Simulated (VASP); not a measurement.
## SnS2: single point with HSE06

The system is SnS2.

```xyz
3
Lattice="3.6608 0.0000 0.0000 -1.8304 3.1703 0.0000 0.0000 0.0000 5.7829" Properties=species:S:1:pos:R:3 pbc="T T T"
Sn    0.0000    0.0000    0.0000
S     0.0000    2.1135    1.4594
S     1.8304    1.0568    4.3235
```

This cell differs from its parent crystal: uniaxial z strain -3.0%.

```json
{
 "Program": "VASP 6.6.1",
 "Task": "single point",
 "Functional": "HSE06",
 "Potentials or basis": "VASP PAW PBE potentials, release 64 (Sn_d, S)",
 "Cutoff": "400 eV",
 "k mesh": "6 × 6 × 4",
 "Occupations": "gaussian, width 0.01 eV",
 "Spin": "no spin polarisation",
 "Dipole correction": "no",
 "Grid for exact exchange (PRECFOCK)": "Normal",
 "Further INCAR settings": "ALGO = Normal; EDIFF = 1e-06; NBANDS = 20",
 "Share of exact exchange": "0.25",
 "Screening parameter": "0.2079 1/Å"
}
```

```json
{
  "Pressure": "0.3 GPa",
  "Largest force": "0.274 eV/Å",
  "Band gap on the k mesh": "2.22 eV (least direct gap 2.75 eV)"
}
```

Forces in eV/Å, atoms in the order of the input:
```
Sn   0.000  0.000  0.000
S    0.000  0.000 -0.274
S    0.000  0.000  0.274
```

Stress tensor (GPa, compression positive):
```
0.11 0.00 0.00
0.00 0.11 0.00
0.00 0.00 0.75
```

Levels at points of the mesh, in eV from the valence-band top:
| k point | band 9 | band 10 | band 11 | band 12 | band 13 | band 14 | band 15 | band 16 | band 17 | band 18 |
| --- | --- | --- | --- | --- | --- | --- | --- | --- | --- | --- |
| (0.00, 0.00, 0.00) | -0.81 | -0.81 | -0.51 | -0.51 | 0.00 | 2.75 | 4.44 | 6.42 | 6.42 | 10.16 |
| (0.50, 0.00, 0.00) | -4.79 | -3.13 | -2.91 | -1.21 | -0.36 | 2.47 | 5.39 | 6.81 | 7.14 | 8.99 |
| (0.00, 0.00, 0.50) | -2.21 | -0.92 | -0.92 | -0.33 | -0.33 | 3.99 | 4.54 | 6.08 | 6.08 | 9.84 |
| (0.50, 0.00, 0.50) | -5.37 | -2.70 | -2.00 | -0.89 | -0.80 | 2.29 | 5.61 | 6.56 | 7.38 | 8.16 |

Wall time 85 min on 1 thread of Oxide Virtual Turin-like Processor, on a shared host, peak memory 0.25 GiB.

Caveat: the cell differs from its parent crystal (uniaxial z strain -3.0%); the PAW data sets were made with another functional, which shifts forces and pressure a little; spin-orbit coupling is left out, which moves the levels of the heavy elements; this functional lacks dispersion, which binds layers or chains, so the pressure and a relaxed spacing across them are unreliable. A k mesh can miss the band edges.
